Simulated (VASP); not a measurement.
# ZrB2 (P6/mmm) in VASP: notebook

Aim: see how the results for ZrB2 move with the level of theory and the settings. Levels: revPBE, PBEsol+D3(BJ). Tasks: single point.

Everything below comes from runs of VASP 6.6.1. Logs are shortened: lines on timing, memory, paths and dates and some standing lists are left out, and cuts for length are marked.

**1. The cell of the first run**

The structure is hexagonal, space group P6/mmm (No. 191). The conventional cell has a = 3.165 Å, b = 3.165 Å, c = 3.520 Å, α = 90.00°, β = 90.00°, γ = 120.00°. Within 3.3 Å of Zr (site symmetry 6/mmm) lie 12 B at 2.54 Å and 6 Zr at 3.16 Å. B (site symmetry -6m2) has 3 B at 1.83 Å within 2.4 Å.

**2. Single point, revPBE**

File INCAR:

```
SYSTEM = ZrB2
PREC     = Accurate       ! precision mode
ENCUT    = 520            ! plane-wave cutoff, eV
EDIFF    = 1E-7           ! SCF threshold, eV
ISMEAR   = 0              ! smearing method
SIGMA    = 0.05           ! smearing width, eV
LREAL    = .FALSE.        ! projectors in reciprocal space
LASPH    = .TRUE.         ! aspherical terms in the spheres
NELM     = 80             ! most SCF steps
ALGO     = Normal         ! electronic algorithm
ISIF     = 2              ! what is computed and relaxed
LWAVE    = .FALSE.        ! write WAVECAR
LCHARG   = .TRUE.         ! write CHGCAR
GGA      = RE             ! functional
LELF     = .TRUE.         ! ELF
LVHAR    = .TRUE.       
NBANDS   = 16             ! bands
```

File KPOINTS:

```
Automatic mesh
0
G
  8 8 8
  0 0 0
```

File POSCAR:

```
ZrB2
1.0
    3.1648697915      0.0000000000      0.0000000000
   -1.5824348957      2.7408576391      0.0000000000
    0.0000000000      0.0000000000      3.5203008193
Zr B
1 2
Direct
    0.0000000000      0.0000000000      0.0000000000
    0.3333333333      0.6666666667      0.5000000000
    0.6666666667      0.3333333333      0.5000000000
```

Potentials or basis: VASP PAW PBE potentials, release 64 (Zr_sv, B).

The run is started by

```
$ cat potpaw_PBE.64/Zr_sv/POTCAR potpaw_PBE.64/B/POTCAR > POTCAR
$ mpirun -np 1 vasp_std > vasp.out
```

OUTCAR:

```text
SYSTEM = ZrB2
   PREC = Accurate
   ENCUT = 520
   EDIFF = 1E-7
   ISMEAR = 0
   LREAL = .FALSE.
   LASPH = .TRUE.
   NELM = 80
   ISIF = 2
   GGA = RE

 ion  position               nearest neighbor table
   1  0.000  0.000  0.000-   2 2.54   3 2.54   2 2.54   3 2.54   2 2.54   2 2.54   3 2.54   3 2.54
                             3 2.54   3 2.54   2 2.54   2 2.54
   2  0.333  0.667  0.500-   3 1.83   3 1.83   3 1.83   1 2.54   1 2.54   1 2.54   1 2.54   1 2.54
                             1 2.54
   3  0.667  0.333  0.500-   2 1.83   2 1.83   2 1.83   1 2.54   1 2.54   1 2.54   1 2.54   1 2.54
                             1 2.54

  LATTYP: Found a hexagonal cell.
 ALAT       =     3.1648697915
 C/A-ratio  =     1.1123051030

  Lattice vectors:

 A1 = (   3.1648697915,   0.0000000000,   0.0000000000)
 A2 = (  -1.5824348957,   2.7408576391,   0.0000000000)
 A3 = (   0.0000000000,   0.0000000000,   3.5203008193)

Analysis of symmetry for initial positions (statically):
=====================================================================
 Subroutine PRICEL returns:
 Original cell was already a primitive cell.

 Routine SETGRP: Setting up the symmetry group for a
 hexagonal supercell.

 Subroutine GETGRP returns: Found 24 space group operations
 (whereof 24 operations were pure point group operations)
 out of a pool of 24 trial point group operations.

The static configuration has the point symmetry D_6h.

Analysis of symmetry for dynamics (positions and initial velocities):
=====================================================================
 Subroutine PRICEL returns:
 Original cell was already a primitive cell.

 Routine SETGRP: Setting up the symmetry group for a
 hexagonal supercell.

 Subroutine GETGRP returns: Found 24 space group operations
 (whereof 24 operations were pure point group operations)
 out of a pool of 24 trial point group operations.

The dynamic configuration has the point symmetry D_6h.

 Subroutine INISYM returns: Found 24 space group operations
 (whereof 24 operations are pure point group operations),
 and found     1 'primitive' translations

----------------------------------------------------------------------------------------

                                     Primitive cell

  volume of cell :      30.5367

  direct lattice vectors                    reciprocal lattice vectors
     3.164869792  0.000000000  0.000000000     0.315968765  0.182424652  0.000000000
    -1.582434896  2.740857639  0.000000000     0.000000000  0.364849303  0.000000000
     0.000000000  0.000000000  3.520300819     0.000000000  0.000000000  0.284066633

  length of vectors
     3.164869792  3.164869791  3.520300819     0.364849303  0.364849303  0.284066633

  position of ions in fractional coordinates (direct lattice)
     0.000000000  0.000000000  0.000000000
     0.333333333  0.666666667  0.500000000
     0.666666667  0.333333333  0.500000000

  ion indices of the primitive-cell ions
   primitive index   ion index
                 1           1
                 2           2
                 3           3

----------------------------------------------------------------------------------------

 KPOINTS: Automatic mesh

Automatic generation of k-mesh.
 Grid dimensions read from file:
 generate k-points for:    8    8    8

 Generating k-lattice:

  Cartesian coordinates                     Fractional coordinates (reciprocal lattice)
     0.039496096  0.022803081  0.000000000     0.125000000  0.000000000  0.000000000
     0.000000000  0.045606163  0.000000000     0.000000000  0.125000000  0.000000000
     0.000000000  0.000000000  0.035508329     0.000000000  0.000000000  0.125000000

  Length of vectors
     0.045606163  0.045606163  0.035508329

  Shift w.r.t. Gamma in fractional coordinates (k-lattice)
     0.000000000  0.000000000  0.000000000

 Subroutine IBZKPT returns following result:
 ===========================================

 Found     50 irreducible k-points:

 Following reciprocal coordinates:
            Coordinates               Weight
  0.000000  0.000000  0.000000      1.000000
  0.125000 -0.000000  0.000000      6.000000
  0.250000 -0.000000  0.000000      6.000000
  0.375000  0.000000  0.000000      6.000000
  0.500000 -0.000000  0.000000      3.000000
  0.125000  0.125000  0.000000      6.000000
[... 16 lines left out ...]
  0.250000 -0.000000  0.250000     12.000000
  0.375000  0.000000  0.250000     12.000000
 [... further k-points ...]
   k-points           NKPTS =     50   k-points in BZ     NKDIM =     50   number of bands    NBANDS=     16
   number of dos      NEDOS =    301   number of ions     NIONS =      3
   total plane-waves  NPLWV =  16128
   dimension x,y,z NGX =    24 NGY =   24 NGZ =   28
   dimension x,y,z NGXF=    48 NGYF=   48 NGZF=   56
   ions per type =               1   2
   NGX,Y,Z   is equivalent  to a cutoff of  12.61, 12.61, 13.22 a.u.
   NGXF,Y,Z  is equivalent  to a cutoff of  25.21, 25.21, 26.45 a.u.
 SYSTEM =  ZrB2
   PREC   = accura    normal or accurate (medium, high low for compatibility)
   ISTART =      0    job   : 0-new  1-cont  2-samecut
   ICHARG =      2    charge: 1-file 2-atom 10-const
   ISPIN  =      1    spin polarized calculation?
   LNONCOLLINEAR =      F non collinear calculations
   LSORBIT =      F    spin-orbit coupling
   LASPH  =      T    aspherical Exc in radial PAW
   ENCUT  =  520.0 eV  38.22 Ry    6.18 a.u.   5.88  5.88  6.55*2*pi/ulx,y,z
   NELM   =     80;   NELMIN=  2; NELMDL= -5     # of ELM steps
   EDIFF  = 0.1E-06   stopping-criterion for ELM
   LREAL  =      F    real-space projection
   EDIFFG = 0.1E-05   stopping-criterion for IOM
   NSW    =      0    number of steps for IOM
   IBRION =     -1    ionic relax: 0-MD 1-quasi-New 2-CG
   NFREE  =      0    steps in history (QN), initial steepest desc. (CG)
   ISIF   =      2    stress and relaxation
   ISYM   =      2    0-nonsym 1-usesym 2-fastsym
   POTIM  = 0.5000    time-step for ionic-motion
   TEBEG  =    0.0;   TEEND  =   0.0 temperature during run
   PSTRESS=    0.0 pullay stress
   NELECT =      18.0000    total number of electrons
   NUPDOWN=      -1.0000    fix difference up-down
   EMIN   =  10.00;   EMAX   =-10.00  energy-range for DOS
   EFERMI =   0.00;   METHOD = LEGACY
   ISMEAR =     0;   SIGMA  =   0.05  broadening in eV -4-tet -1-fermi 0-gaus
   EFERMI_NEDOS =   21; number of points for ismear=-14 and -15
   IALGO  =     38    algorithm
   IMIX   =      4    mixing-type and parameters
     AMIX     =   0.40;   BMIX     =  1.00
     AMIX_MAG =   1.60;   BMIX_MAG =  1.00
  volume/ion in A,a.u.               =      10.18        68.69
  Fermi-wavevector in a.u.,A,eV,Ry     =   1.372645  2.593923 25.635483  1.884155
  Thomas-Fermi vector in A             =   2.498234
   LORBIT       =      0    0 simple, 1 ext, 2 COOP (PROOUT), +10 PAW based schemes
   GGA     = RE    functional components
   LHFCALC =     F    Hartree Fock is set to
   AEXX    =    0.0000 exact exchange contribution
   IVDW    =     0    specifies the selected vdW correction
   LEPSILON=     F    determine dielectric tensor
   LRPA    =     F    only Hartree local field effects (RPA)
 non-spin polarized calculation
 Gauss-broadening in eV      SIGMA  =   0.05
  energy-cutoff  :      520.00
  volume of cell :       30.54
 maximum number of plane-waves:       840
 NGX is ok and might be reduce to    24
   NGX = 11   NGY = 11   NGZ = 13

 number of electron      18.0000000 magnetization

 Free energy of the ion-electron system (eV)
  ---------------------------------------------------
  ext. energy  EPLUGINS =         0.00000000
  ---------------------------------------------------
  free energy    TOTEN  =       -24.10623963 eV

  energy without entropy =      -24.10557778  energy(sigma->0) =      -24.10590870

 E-fermi :  10.6161     XC(G=0): -12.4454

 val. band max:       10.5180933001   @ k =   0.1250  -0.0000   0.3750
 cond. band min:      10.6232823129   @ k =   0.1250   0.1250   0.2500
 fundamental gap:      0.1051890128
 Fermi energy:        10.6160949879

 k-point     1 :       0.0000    0.0000    0.0000
  band No.  band energies     occupation
      1     -37.9448      2.00000
      2     -16.1401      2.00000
      3     -15.5721      2.00000
      4     -15.5721      2.00000
      5      -2.1334      2.00000
      6       8.0175      2.00000
[... 8 lines left out ...]
     15      15.8268      0.00000
     16      15.8268      0.00000

 k-point     2 :       0.1250   -0.0000    0.0000
  band No.  band energies     occupation
      1     -37.9276      2.00000
      2     -16.1145      2.00000
      3     -15.7213      2.00000
      4     -15.6045      2.00000
      5      -1.8220      2.00000
      6       7.1631      2.00000
[... 8 lines left out ...]
     15      16.7834      0.00000
     16      17.4997      0.00000

 k-point     3 :       0.2500   -0.0000    0.0000
  band No.  band energies     occupation
      1     -37.8858      2.00000
      2     -16.0667      2.00000
      3     -16.0522      2.00000
      4     -15.6817      2.00000
      5      -0.9602      2.00000
      6       5.4564      2.00000
[... 8 lines left out ...]
     15      17.8718      0.00000
     16      19.4677      0.00000

 k-point     4 :       0.3750    0.0000    0.0000
  band No.  band energies     occupation
      1     -37.8436      2.00000
      2     -16.3937      2.00000
      3     -15.9890      2.00000
      4     -15.7577      2.00000
      5       0.3061      2.00000
      6       3.6395      2.00000
[... 8 lines left out ...]
     15      19.6401      0.00000
     16      20.1549      0.00000
[... 324 lines left out ...]
 k-point    22 :       0.1250   -0.0000    0.2500
  band No.  band energies     occupation
      1     -37.9176      2.00000
      2     -16.3022      2.00000
      3     -15.7039      2.00000
      4     -15.5901      2.00000
      5      -1.0441      2.00000
      6       5.6791      2.00000
[... 8 lines left out ...]
     15      17.8567      0.00000
     16      19.1015      0.00000

 k-point    23 :       0.2500   -0.0000    0.2500
  band No.  band energies     occupation
      1     -37.8761      2.00000
      2     -16.2280      2.00000
      3     -16.0402      2.00000
      4     -15.6651      2.00000
      5      -0.4052      2.00000
      6       5.2322      2.00000
[... 8 lines left out ...]
     15      18.7845      0.00000
     16      20.2655      0.00000

 k-point    24 :       0.3750    0.0000    0.2500
  band No.  band energies     occupation
      1     -37.8342      2.00000
      2     -16.3634      2.00000
      3     -16.1486      2.00000
      4     -15.7388      2.00000
      5       0.5072      2.00000
      6       3.5443      2.00000
[... 8 lines left out ...]
     15      18.9229      0.00000
     16      22.3492      0.00000

 [... further k-points ...]
[... 5 lines left out ...]
  --------------------------------------------------------------------------------------
  -------------------------------------------------------------------------------------
  Total        0.9778143      0.9778143      1.0215531      0.0000000      0.0000000      0.0000000
  in kB       51.3032490     51.3032490     53.5981053      0.0000000      0.0000000      0.0000000
  external PRESSURE =      52.0682011 kB  Pullay stress =       0.0000000 kB

 VOLUME and BASIS-vectors are now :
 -----------------------------------------------------------------------------
  energy-cutoff  :      520.00
  volume of cell :       30.54
      direct lattice vectors                 reciprocal lattice vectors
     3.164869792  0.000000000  0.000000000     0.315968765  0.182424652  0.000000000
    -1.582434896  2.740857639  0.000000000     0.000000000  0.364849303  0.000000000
     0.000000000  0.000000000  3.520300819     0.000000000  0.000000000  0.284066633

 POSITION                                       TOTAL-FORCE (eV/Angst)
 -----------------------------------------------------------------------------------
      0.00000      0.00000      0.00000        -0.000000      0.000000      0.000000
     -0.00000      1.82724      1.76015         0.000000     -0.000000      0.000000
      1.58243      0.91362      1.76015        -0.000000      0.000000      0.000000
 -----------------------------------------------------------------------------------
    total drift:                               -0.000000      0.000000     -0.000000

  FREE ENERGIE OF THE ION-ELECTRON SYSTEM (eV)
  ---------------------------------------------------
  free  energy   TOTEN  =       -24.1062396263 eV

  energy  without entropy=      -24.1055777831  energy(sigma->0) =      -24.10590870
```

Run time: 25 s. Hardware: 1 thread of Intel Xeon 8259CL, shared host; peak memory 0.16 GiB.

What came out:

```
Free energy            : -24.1062 eV
Pressure               : 5.2 GPa
Band gap on the k mesh : zero (band 9 reaches 11.23 eV, above the bottom of band 10 at 10.62 eV)
```

Caveat: the PAW data sets were made with another functional, which shifts forces and pressure a little.

**3. Single point, revPBE**

This run uses another cell than the first one, of 10.40 Å³/atom, 1.021 times its volume.

File INCAR:

```
SYSTEM = ZrB2
ALGO = Normal
EDIFF = 1E-7
ENCUT = 520
GGA = RE
ISIF = 2
ISMEAR = 0
LASPH = .TRUE.
LCHARG = .FALSE.
LREAL = .FALSE.
LWAVE = .FALSE.
NBANDS = 16
NELM = 80
PREC = Accurate
SIGMA = 0.05
```

File KPOINTS:

```
k-points
0
G
  8 8 8
  0 0 0
```

File POSCAR:

```
ZrB2
1.0
    3.1854184249      0.0000000000      0.0000000000
   -1.5927092124      2.7586532776      0.0000000000
    0.0000000000      0.0000000000      3.5497013218
Zr B
1 2
Direct
    0.0000000000      0.0000000000      0.0000000000
    0.3333333333      0.6666666667      0.5000000000
    0.6666666667      0.3333333333      0.5000000000
```

Potentials or basis: VASP PAW PBE potentials, release 64 (Zr_sv, B).

The run is started by

```
$ cat potpaw_PBE.64/Zr_sv/POTCAR potpaw_PBE.64/B/POTCAR > POTCAR
$ mpirun -np 1 vasp_std > vasp.out
```

Wall time 24 s (1 thread of Intel Xeon 8259CL, shared host); peak memory 0.16 GiB.

Results (log left out):

```
Free energy            : -24.1174 eV
Pressure               : 0.1 GPa
Band gap on the k mesh : zero (band 9 reaches 11.00 eV, above the bottom of band 10 at 10.39 eV)
```

Levels at points of the mesh, in eV from the Fermi level:
| k point | band 7 | band 8 | band 9 | band 10 | band 11 | band 12 |
| --- | --- | --- | --- | --- | --- | --- |
| (0.00, 0.00, 0.00) | -2.54 | -2.49 | -2.31 | 3.39 | 3.39 | 4.18 |
| (0.50, 0.00, 0.00) | -3.79 | -2.99 | -2.59 | 2.26 | 2.32 | 4.89 |
| (0.00, 0.00, 0.50) | -0.90 | -0.90 | 0.37 | 0.37 | 0.83 | 0.83 |
| (0.50, 0.00, 0.50) | -4.51 | -4.02 | -1.99 | 3.73 | 4.03 | 5.26 |

Caveat: the PAW data sets were made with another functional, which shifts forces and pressure a little.

**4. Single point, revPBE (volume scaled by 0.98)**

File INCAR:

```
SYSTEM = ZrB2
PREC     = Accurate       ! precision mode
ENCUT    = 520            ! plane-wave cutoff, eV
EDIFF    = 1E-7           ! SCF threshold, eV
ISMEAR   = 0              ! smearing method
SIGMA    = 0.05           ! smearing width, eV
LREAL    = .False.        ! projectors in reciprocal space
LASPH    = .True.         ! aspherical terms in the spheres
NELM     = 60             ! most SCF steps
ALGO     = Normal         ! electronic algorithm
ISIF     = 2              ! what is computed and relaxed
LWAVE    = .False.        ! write WAVECAR
LCHARG   = .False.        ! write CHGCAR
GGA      = RE             ! functional
NBANDS   = 16             ! bands
```

File KPOINTS:

```
regular mesh
0
Gamma
  8 8 8
  0 0 0
```

File POSCAR:

```
ZrB2
1.0
    3.1654278767      0.0000000000      0.0000000000
   -1.5827139384      2.7413409551      0.0000000000
    0.0000000000      0.0000000000      3.5227840234
Zr B
1 2
Direct
    0.0000000000      0.0000000000      0.0000000000
    0.3333333333      0.6666666667      0.5000000000
    0.6666666667      0.3333333333      0.5000000000
```

The run is started by

```
$ cat potpaw_PBE.64/Zr_sv/POTCAR potpaw_PBE.64/B/POTCAR > POTCAR
$ mpirun -np 1 vasp_std > vasp.out
```

Run time: 25 s. Hardware: 1 thread of Intel Xeon 8259CL, shared host; peak memory 0.16 GiB.

The run converged. Its results:

* Free energy: -24.1073 eV
* Pressure: 4.9 GPa
* Band gap on the k mesh: zero (band 9 reaches 11.22 eV, above the bottom of band 10 at 10.61 eV)

Levels at points of the mesh, in eV from the Fermi level:
| k point | band 6 | band 7 | band 8 | band 9 | band 10 | band 11 | band 12 | band 13 |
| --- | --- | --- | --- | --- | --- | --- | --- | --- |
| (0.00, 0.00, 0.00) | -2.59 | -2.59 | -2.53 | -2.28 | 3.48 | 3.48 | 4.29 | 4.29 |
| (0.50, 0.00, 0.00) | -8.51 | -3.85 | -3.01 | -2.64 | 2.31 | 2.38 | 5.02 | 5.09 |
| (0.00, 0.00, 0.50) | -6.92 | -0.91 | -0.91 | 0.37 | 0.37 | 0.85 | 0.85 | 1.94 |
| (0.50, 0.00, 0.50) | -6.98 | -4.59 | -4.09 | -1.95 | 3.85 | 4.13 | 5.40 | 6.36 |

Caveat: the cell differs from its parent crystal (volume scaled by 0.98); the PAW data sets were made with another functional, which shifts forces and pressure a little.

(Continued in part 2 of 2.)
